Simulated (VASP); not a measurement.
# TiO2 in VASP: further runs

Runs on TiO2. Level: PBE+U. Tasks: single point.

All numbers are computed with VASP 6.6.1; they aren't measurements. Logs are shortened: lines on timing, memory, paths and dates and some standing lists are left out, and cuts for length are marked.

### 1 The cell of the first run

The typed cell holds 6 atoms: a = 3.776 Å, b = 3.776 Å, c = 5.525 Å, α = 109.98°, β = 109.98°, γ = 90.00°.

### 2 Single point, PBE+U (atoms shifted along a free coordinate)

INCAR

```
SYSTEM = TiO2
PREC     = Accurate       ! precision mode
ENCUT    = 520            ! plane-wave cutoff, eV
EDIFF    = 1E-7           ! SCF threshold, eV
ISMEAR   = 0              ! smearing method
SIGMA    = 0.05           ! smearing width, eV
LREAL    = .False.        ! projectors in reciprocal space
LASPH    = .True.         ! aspherical terms in the spheres
NELM     = 150            ! most SCF steps
ALGO     = Normal         ! electronic algorithm
ISIF     = 2              ! what is computed and relaxed
LWAVE    = .False.        ! write WAVECAR
LCHARG   = .False.        ! write CHGCAR
LMAXMIX  = 4              ! l up to which the mixer works
LDAU     = .True.         ! DFT+U
LDAUTYPE = 2            
LDAUL    = 2 -1           ! shell
LDAUU    = 4 0            ! U, eV
LDAUJ    = 0 0          
LDAUPRINT= 1            
GGA      = PE             ! functional
NBANDS   = 33             ! bands
```

KPOINTS

```
regular mesh
0
Gamma
  6 6 6
  0 0 0
```

POSCAR

```
TiO2
1.0
    2.6701204572     -2.6701946565     -0.0199245427
    2.6701204572      2.6701946565     -0.0199245427
   -2.6338973555      0.0000000000      4.8568563500
Ti O
2 4
Direct
    0.1250069486      0.8749930514      0.2500000000
    0.8749930514      0.1250069486      0.7500000000
    0.3332902468      0.0833135221      0.6665902155
    0.6667097532      0.9166864779      0.3334097845
    0.9166864779      0.6667097532      0.8334097845
    0.0833135221      0.3332902468      0.1665902155
```

Potentials or basis: VASP PAW PBE potentials, release 64 (Ti_sv, O).

On the command line:

```bash
cat potpaw_PBE.64/Ti_sv/POTCAR potpaw_PBE.64/O/POTCAR > POTCAR
mpirun -np 1 vasp_std > vasp.out
```

OUTCAR:

```text
SYSTEM = TiO2
   PREC = Accurate
   ENCUT = 520
   EDIFF = 1E-7
   ISMEAR = 0
   LREAL = .False.
   LASPH = .True.
   NELM = 150
   ISIF = 2
   GGA = PE

 ion  position               nearest neighbor table
   1  0.125  0.875  0.250-   4 1.93   6 1.93   6 1.93   4 1.93   3 2.02   5 2.02
   2  0.875  0.125  0.750-   5 1.93   3 1.93   5 1.93   3 1.93   6 2.02   4 2.02
   3  0.333  0.083  0.667-   2 1.93   2 1.93   1 2.02
   4  0.667  0.917  0.333-   1 1.93   1 1.93   2 2.02
   5  0.917  0.667  0.833-   2 1.93   2 1.93   1 2.02
   6  0.083  0.333  0.167-   1 1.93   1 1.93   2 2.02

  LATTYP: Found a base centered monoclinic cell.
 ALAT       =     5.3403895900
 B/A-ratio  =     0.9999999481
 C/A-ratio  =     1.0345830161
 COS(beta)  =    -0.4832630161

  Lattice vectors:

 A1 = (   2.6701204572,  -2.6701946565,  -0.0199245427)
 A2 = (   2.6701204572,   2.6701946565,  -0.0199245427)
 A3 = (  -2.6338973555,   0.0000000000,   4.8568563500)

Analysis of symmetry for initial positions (statically):
=====================================================================
 Subroutine PRICEL returns:
 Original cell was already a primitive cell.

 Routine SETGRP: Setting up the symmetry group for a
 base centered monoclinic supercell.

 Subroutine GETGRP returns: Found  4 space group operations
 (whereof  2 operations were pure point group operations)
 out of a pool of  4 trial point group operations.

The static configuration has the point symmetry S_2 .
 The point group associated with its full space group is C_2h.

Analysis of symmetry for dynamics (positions and initial velocities):
=====================================================================
 Subroutine PRICEL returns:
 Original cell was already a primitive cell.

 Routine SETGRP: Setting up the symmetry group for a
 base centered monoclinic supercell.

 Subroutine GETGRP returns: Found  4 space group operations
 (whereof  2 operations were pure point group operations)
 out of a pool of  4 trial point group operations.

The dynamic configuration has the point symmetry S_2 .
 The point group associated with its full space group is C_2h.

 Subroutine INISYM returns: Found  4 space group operations
 (whereof  2 operations are pure point group operations),
 and found     1 'primitive' translations

----------------------------------------------------------------------------------------

                                     Primitive cell

  volume of cell :      68.9760

  direct lattice vectors                    reciprocal lattice vectors
     2.670120457 -2.670194657 -0.019924543     0.188018323 -0.187252266  0.101963272
     2.670120457  2.670194657 -0.019924543     0.188018323  0.187252266  0.101963272
    -2.633897355  0.000000000  4.856856350     0.001542635  0.000000000  0.206731077

  length of vectors
     3.776225595  3.776225595  5.525076369     0.284272422  0.284272422  0.206736832

  position of ions in fractional coordinates (direct lattice)
     0.125006949  0.874993051  0.250000000
     0.874993051  0.125006949  0.750000000
     0.333290247  0.083313522  0.666590216
     0.666709753  0.916686478  0.333409784
     0.916686478  0.666709753  0.833409784
     0.083313522  0.333290247  0.166590216

  ion indices of the primitive-cell ions
   primitive index   ion index
                 1           1
                 2           2
                 3           3
                 4           4
                 5           5
[... 110 lines left out ...]
  energy-cutoff  :      520.00
  volume of cell :       68.98
 maximum number of plane-waves:      1870
   NGX = 15   NGY = 15   NGZ = 21

atom =   1  type =  1  l = 2

 onsite density matrix

spin component  1

  0.2573 -0.0012 -0.0000 -0.0000  0.0000
 -0.0012  0.1014  0.0000 -0.0000  0.0000
 -0.0000  0.0000  0.2423  0.0018  0.0000
 -0.0000 -0.0000  0.0018  0.1014 -0.0001
  0.0000  0.0000  0.0000 -0.0001  0.1092

spin component  2

  0.2573 -0.0012 -0.0000 -0.0000  0.0000
 -0.0012  0.1014  0.0000 -0.0000  0.0000
 -0.0000  0.0000  0.2423  0.0018  0.0000
 -0.0000 -0.0000  0.0018  0.1014 -0.0001
  0.0000  0.0000  0.0000 -0.0001  0.1092

 occupancies and eigenvectors

  o =  0.1013  v = -0.0000 -0.0000  0.0130 -0.9999 -0.0078  0.0000  0.0000  0.0000  0.0000  0.0000      0.0000  0.0000  0.0000  0.0000  0.0000  0.0000  0.0000  0.0000  0.0000  0.0000
  o =  0.1013  v =  0.0000  0.0000  0.0000  0.0000  0.0000 -0.0000 -0.0000  0.0130 -0.9999 -0.0078      0.0000  0.0000  0.0000  0.0000  0.0000  0.0000  0.0000  0.0000  0.0000  0.0000
  o =  0.1013  v =  0.0000  0.0000  0.0000  0.0000  0.0000  0.0075  1.0000  0.0000 -0.0000 -0.0000      0.0000  0.0000  0.0000  0.0000  0.0000  0.0000  0.0000  0.0000  0.0000  0.0000
  o =  0.1013  v =  0.0075  1.0000  0.0000 -0.0000 -0.0000  0.0000  0.0000  0.0000  0.0000  0.0000      0.0000  0.0000  0.0000  0.0000  0.0000  0.0000  0.0000  0.0000  0.0000  0.0000
  o =  0.1092  v = -0.0000  0.0000  0.0001 -0.0078  1.0000  0.0000  0.0000  0.0000  0.0000  0.0000      0.0000  0.0000  0.0000  0.0000  0.0000  0.0000  0.0000  0.0000  0.0000  0.0000
  o =  0.1092  v =  0.0000  0.0000  0.0000  0.0000  0.0000 -0.0000  0.0000  0.0001 -0.0078  1.0000      0.0000  0.0000  0.0000  0.0000  0.0000  0.0000  0.0000  0.0000  0.0000  0.0000
  o =  0.2424  v = -0.0000 -0.0000 -0.9999 -0.0130 -0.0000  0.0000  0.0000  0.0000  0.0000  0.0000      0.0000  0.0000  0.0000  0.0000  0.0000  0.0000  0.0000  0.0000  0.0000  0.0000
  o =  0.2424  v =  0.0000  0.0000  0.0000  0.0000  0.0000 -0.0000 -0.0000 -0.9999 -0.0130 -0.0000      0.0000  0.0000  0.0000  0.0000  0.0000  0.0000  0.0000  0.0000  0.0000  0.0000
  o =  0.2573  v = -1.0000  0.0075  0.0000  0.0000 -0.0000  0.0000  0.0000  0.0000  0.0000  0.0000      0.0000  0.0000  0.0000  0.0000  0.0000  0.0000  0.0000  0.0000  0.0000  0.0000
  o =  0.2573  v =  0.0000  0.0000  0.0000  0.0000  0.0000 -1.0000  0.0075  0.0000  0.0000 -0.0000      0.0000  0.0000  0.0000  0.0000  0.0000  0.0000  0.0000  0.0000  0.0000  0.0000

atom =   2  type =  1  l = 2

 onsite density matrix

spin component  1

  0.2573 -0.0012 -0.0000 -0.0000  0.0000
 -0.0012  0.1014  0.0000 -0.0000  0.0000
 -0.0000  0.0000  0.2423  0.0018  0.0000
 -0.0000 -0.0000  0.0018  0.1014 -0.0001
  0.0000  0.0000  0.0000 -0.0001  0.1092

spin component  2

  0.2573 -0.0012 -0.0000 -0.0000  0.0000
 -0.0012  0.1014  0.0000 -0.0000  0.0000
 -0.0000  0.0000  0.2423  0.0018  0.0000
 -0.0000 -0.0000  0.0018  0.1014 -0.0001
  0.0000  0.0000  0.0000 -0.0001  0.1092

 occupancies and eigenvectors

  o =  0.1013  v = -0.0000 -0.0000  0.0130 -0.9999 -0.0078  0.0000  0.0000  0.0000  0.0000  0.0000      0.0000  0.0000  0.0000  0.0000  0.0000  0.0000  0.0000  0.0000  0.0000  0.0000
  o =  0.1013  v =  0.0000  0.0000  0.0000  0.0000  0.0000 -0.0000 -0.0000  0.0130 -0.9999 -0.0078      0.0000  0.0000  0.0000  0.0000  0.0000  0.0000  0.0000  0.0000  0.0000  0.0000
  o =  0.1013  v =  0.0000  0.0000  0.0000  0.0000  0.0000  0.0075  1.0000  0.0000 -0.0000 -0.0000      0.0000  0.0000  0.0000  0.0000  0.0000  0.0000  0.0000  0.0000  0.0000  0.0000
  o =  0.1013  v =  0.0075  1.0000  0.0000 -0.0000 -0.0000  0.0000  0.0000  0.0000  0.0000  0.0000      0.0000  0.0000  0.0000  0.0000  0.0000  0.0000  0.0000  0.0000  0.0000  0.0000
  o =  0.1092  v = -0.0000  0.0000  0.0001 -0.0078  1.0000  0.0000  0.0000  0.0000  0.0000  0.0000      0.0000  0.0000  0.0000  0.0000  0.0000  0.0000  0.0000  0.0000  0.0000  0.0000
  o =  0.1092  v =  0.0000  0.0000  0.0000  0.0000  0.0000 -0.0000  0.0000  0.0001 -0.0078  1.0000      0.0000  0.0000  0.0000  0.0000  0.0000  0.0000  0.0000  0.0000  0.0000  0.0000
  o =  0.2424  v = -0.0000 -0.0000 -0.9999 -0.0130 -0.0000  0.0000  0.0000  0.0000  0.0000  0.0000      0.0000  0.0000  0.0000  0.0000  0.0000  0.0000  0.0000  0.0000  0.0000  0.0000
  o =  0.2424  v =  0.0000  0.0000  0.0000  0.0000  0.0000 -0.0000 -0.0000 -0.9999 -0.0130 -0.0000      0.0000  0.0000  0.0000  0.0000  0.0000  0.0000  0.0000  0.0000  0.0000  0.0000
  o =  0.2573  v = -1.0000  0.0075  0.0000  0.0000 -0.0000  0.0000  0.0000  0.0000  0.0000  0.0000      0.0000  0.0000  0.0000  0.0000  0.0000  0.0000  0.0000  0.0000  0.0000  0.0000
  o =  0.2573  v =  0.0000  0.0000  0.0000  0.0000  0.0000 -1.0000  0.0075  0.0000  0.0000 -0.0000      0.0000  0.0000  0.0000  0.0000  0.0000  0.0000  0.0000  0.0000  0.0000  0.0000

 number of electron      47.9999998 magnetization

 Free energy of the ion-electron system (eV)
  ---------------------------------------------------
  ext. energy  EPLUGINS =         0.00000000
  ---------------------------------------------------
  free energy    TOTEN  =       -48.39802111 eV

  energy without entropy =      -48.39802111  energy(sigma->0) =      -48.39802111

 E-fermi :   3.7862     XC(G=0): -10.6924

 val. band max:        3.5331896064   @ k =   0.5000   0.5000  -0.0000
 cond. band min:       6.2183074904   @ k =   0.0000   0.0000   0.0000
 fundamental gap:      2.6851178840
 Fermi energy:         3.7862402848

 k-point     1 :       0.0000    0.0000    0.0000
  band No.  band energies     occupation
      1     -53.8923      2.00000
      2     -53.8413      2.00000
      3     -30.2742      2.00000
      4     -30.0601      2.00000
      5     -30.0601      2.00000
      6     -30.0003      2.00000
[... 853 lines left out ...]
     32       9.7312      0.00000
     33       9.8792      0.00000

 [... further k-points ...]

------------------------ aborting loop because EDIFF is reached ----------------------------------------

  FORCE on cell =-STRESS in cart. coord.  units (eV):
  Direction    XX          YY          ZZ          XY          YZ          ZX
  --------------------------------------------------------------------------------------
  -------------------------------------------------------------------------------------
  Total        5.2804255      5.2805455      2.6016186      0.0000000      0.0000000     -0.0201301
  in kB      122.6539378    122.6567249     60.4305018      0.0000000      0.0000000     -0.4675837
  external PRESSURE =     101.9137215 kB  Pullay stress =       0.0000000 kB

 VOLUME and BASIS-vectors are now :
 -----------------------------------------------------------------------------
  energy-cutoff  :      520.00
  volume of cell :       68.98
      direct lattice vectors                 reciprocal lattice vectors
     2.670120457 -2.670194657 -0.019924543     0.188018323 -0.187252266  0.101963272
     2.670120457  2.670194657 -0.019924543     0.188018323  0.187252266  0.101963272
    -2.633897355  0.000000000  4.856856350     0.001542635  0.000000000  0.206731077

 POSITION                                       TOTAL-FORCE (eV/Angst)
 -----------------------------------------------------------------------------------
      2.01165      2.00261      1.19429        -0.000000      0.000082     -0.000000
      0.69470     -2.00261      3.62272         0.000000     -0.000082     -0.000000
     -0.64335     -0.66749      3.22923        -0.000888     -0.000058     -0.128444
      3.34969      0.66749      1.58777         0.000888      0.000058      0.128444
      2.03274     -0.66749      4.01620         0.000888     -0.000058      0.128444
      0.67360      0.66749      0.80080        -0.000888      0.000058     -0.128444
 -----------------------------------------------------------------------------------
    total drift:                               -0.000000      0.000000      0.000000

  FREE ENERGIE OF THE ION-ELECTRON SYSTEM (eV)
  ---------------------------------------------------
  free  energy   TOTEN  =       -48.3980211055 eV

  energy  without entropy=      -48.3980211055  energy(sigma->0) =      -48.39802111
```

Run time: 2.5 min. Hardware: 1 thread of Intel Xeon 8481C, shared host; peak memory 0.25 GiB.

What came out:

| Item | Value |
| --- | --- |
| Free energy | -48.3980 eV |
| Pressure | 10.2 GPa |
| Largest force | 0.128 eV/Å |
| Band gap on the k mesh | 2.69 eV (least direct gap 3.04 eV) |

Forces on the atoms (eV/Å):
```
Ti   0.000  0.000  0.000
Ti   0.000  0.000  0.000
O   -0.001  0.000 -0.128
O    0.001  0.000  0.128
O    0.001  0.000  0.128
O   -0.001  0.000 -0.128
```

Eigenvalues of the final occupation matrices:
| site | spin | trace | eigenvalues |
| --- | --- | --- | --- |
| site 1 d | 1 | 0.81 | 0.10 0.10 0.11 0.24 0.26 |
| site 1 d | 2 | 0.81 | 0.10 0.10 0.11 0.24 0.26 |
| site 2 d | 1 | 0.81 | 0.10 0.10 0.11 0.24 0.26 |
| site 2 d | 2 | 0.81 | 0.10 0.10 0.11 0.24 0.26 |

Caveat: the cell differs from its parent crystal (atoms shifted along a free coordinate); the stress differs along the axes, from 6 to 12 GPa.

(Continued in part 2 of 2.)
